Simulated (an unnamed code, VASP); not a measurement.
**One calculation of Mg3Te2, two programs**

Contents of INCAR:

```
SYSTEM = Mg3Te2
ALGO = Fast
EDIFF = 1E-6
EDIFFG = -0.04
ENCUT = 600
GGA = PE
IBRION = 2
ISIF = 3
ISMEAR = 0
LASPH = .TRUE.
LCHARG = .FALSE.
LREAL = .FALSE.
LWAVE = .FALSE.
NELM = 100
NSW = 90
PREC = Accurate
SIGMA = 0.1
```

KPOINTS

```
k-points
0
G
  6 6 2
  0 0 0
```

The input POSCAR:

```
Mg3Te2
1.0
    4.3751974300      0.0000000000      0.0000000000
   -2.1875987100      3.7890321200      0.0000000000
    0.0000000000      0.0000000000      7.6006605600
Mg Te
3 2
Direct
    0.5000000000      0.0000000000      0.5000000000
    0.0000000000      0.5000000000      0.5000000000
    0.5000000000      0.5000000000      0.5000000000
    0.0000000000      0.0000000000      0.2842825300
    0.0000000000      0.0000000000      0.7157174700
```

Input for the unnamed code:

```yaml
crystal:
  lattice:
    - [4.37519743, 0.0, 0.0]
    - [-2.18759871, 3.78903212, 0.0]
    - [0.0, 0.0, 7.60066056]
  atoms:
    - { symbol: Mg, position: [0.5, 0.0, 0.5] }
    - { symbol: Mg, position: [0.0, 0.5, 0.5] }
    - { symbol: Mg, position: [0.5, 0.5, 0.5] }
    - { symbol: Te, position: [0.0, 0.0, 0.28428253] }
    - { symbol: Te, position: [0.0, 0.0, 0.71571747] }
basis:
  ecutwfc: 420
kpoints:
  mp_grid: { grid: [6, 6, 2] }
hamiltonian:
  xc: pbe
scf:
  occupations: { method: gaussian, width: 0.1 }
  lower_state_search: "off"
output:
  forces: true
  stress: true
  eigenvalues: true
relax:
  adjacent_minimum: "off"
  f_tol: 0.04
  max_steps: 70
  cell: { stress_tol: 0.4 }
```

Alike in both runs: task relaxation of cell and atoms; functional PBE; k mesh 6 × 6 × 2; occupations gaussian, width 0.1 eV; no spin polarisation.

|  | VASP | unnamed code |
| --- | --- | --- |
| version | VASP 6.6.1 | unnamed code |
| potentials or method | VASP PAW PBE potentials, release 64 (Mg, Te), cutoff 600 eV | scalar-relativistic, plane waves, PAW |
| valence electrons in the cell | 18 | 62 |

The unnamed code gave:

| Property | Result |
| --- | --- |
| gap on the k mesh at the Fermi level, each at its own relaxed structure (eV) | none |
| relaxed volume (Å³/atom) | 35.98 |
| relaxed cell length with the largest relative difference (Å) | 5.655 |

Question: What did VASP give for the same quantities?

Answer: gap on the k mesh at the Fermi level, each at its own relaxed structure (eV): none; relaxed volume (Å³/atom): 35.97; relaxed cell length with the largest relative difference (Å): 5.654.

A gap of «none» marks a metal or a gap that the smearing closes. VASP's potentials hold 18 valence electrons a cell and the unnamed code's 62, so a difference there can come from the potentials and not from the codes.

The k mesh is coarse, so the values compare programs but aren't converged. Neither program's run includes spin-orbit coupling. Noted on VASP's run: the volume moved by over 15 %.

How long it took:

- unnamed code: 144 s of wall time on 1 thread of an Intel Xeon at 2.5 GHz (Skylake/Cascade Lake), started by `dft run input.yaml --threads 1 --pin off --max-ram 2560MiB --backend cpu --events-out ev --progress --plain --runs-dir out`.

Each run was timed once on a host shared with other jobs, which can slow it. The unnamed code's time covers its whole relaxation, of 15 steps. The unnamed code was a development build.
